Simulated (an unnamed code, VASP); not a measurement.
# RbSrCl3: VASP beside the unnamed code

```
CELL_PARAMETERS angstrom
5.69630 0.00000 0.00000
0.00000 5.69630 0.00000
0.00000 0.00000 5.69630
ATOMIC_POSITIONS crystal
Rb 0.50000 0.50000 0.53292
Sr 0.00000 0.00000 0.00000
Cl 0.50000 0.00000 0.00000
Cl 0.00000 0.50000 0.00000
Cl 0.00000 0.00000 0.50000
```

Change from the starting cell: all Rb atoms moved +0.188 Å, as atom 1 along Cartesian [0 0 1].

Alike in both runs: task single point; functional LDA; k mesh 4 × 4 × 4; occupations gaussian, width 0.05 eV; no spin polarisation.

```csv
,VASP,unnamed code
version,VASP 6.6.1,unnamed code
potentials or method,"VASP PAW LDA potentials, release 64 (Rb_sv, Sr_sv, Cl)","scalar-relativistic, plane waves, PAW"
plane-wave cutoff (eV),520,420
valence electrons in the cell,40,40
```

|  | VASP | unnamed code | unnamed code less VASP |
| --- | --- | --- | --- |
| gap on the k mesh at the Fermi level (eV) | 4.23 | 4.22 | -0.009 |
| least direct gap on the mesh (eV) | 4.45 | 4.45 | -0.001 |
| pressure (GPa) | -2.2 | -2.3 | -0.07 |
| rms of the force components (eV/Å) | 0.032 | 0.032 | +0.0001 |

LDA's correlation is that of Perdew and Zunger in VASP and of Perdew and Wang (1992) in the unnamed code. Atom by atom the forces differ by 0.000 eV/Å (rms over components).
